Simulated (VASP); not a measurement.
A run of VASP 6.6.1:

The input INCAR:

```
SYSTEM = Os3Br
ALGO = Normal ; EDIFF = 1E-6
ENCUT = 600 ; GGA = PE
GGA_COMPAT = .False. ; ISIF = 2
ISMEAR = 0 ; ISPIN = 2
LASPH = .True. ; LCHARG = .False.
LMAXMIX = 4 ; LORBIT = 11
LREAL = .False. ; LWAVE = .False.
MAGMOM = 1 1 1 0 ; NBANDS = 28
NELM = 200 ; PREC = Accurate
SIGMA = 0.1
```

The input KPOINTS:

```
k-points
0
Gamma
  4 4 4
  0 0 0
```

POSCAR

```
Os3Br
1.0
    4.0819265510      0.0000000000      0.0000000000
    0.0000000000      4.0819265510      0.0000000000
    0.0000000000      0.0000000000      4.0819265510
Os Br
3 1
Direct
    0.0000000000      0.5000000000      0.5000000000
    0.5000000000      0.0000000000      0.5000000000
    0.5000000000      0.5000000000      0.0000000000
    0.0000000000      0.0000000000      0.0000000000
```

Potentials or basis: VASP PAW PBE potentials, release 64 (Os, Br).

Command:

```console
$ cat potpaw_PBE.64/Os/POTCAR potpaw_PBE.64/Br/POTCAR > POTCAR
$ mpirun -np 1 vasp_std > vasp.out
```

Hardware: 1 thread of Intel Xeon 8481C (shared host).

Task: Estimate the wall time of this run.

Result: It took 40 s on 1 thread of Intel Xeon 8481C, with other jobs on the host, peak memory 0.25 GiB. Counts: scf iterations 12, k points 10.
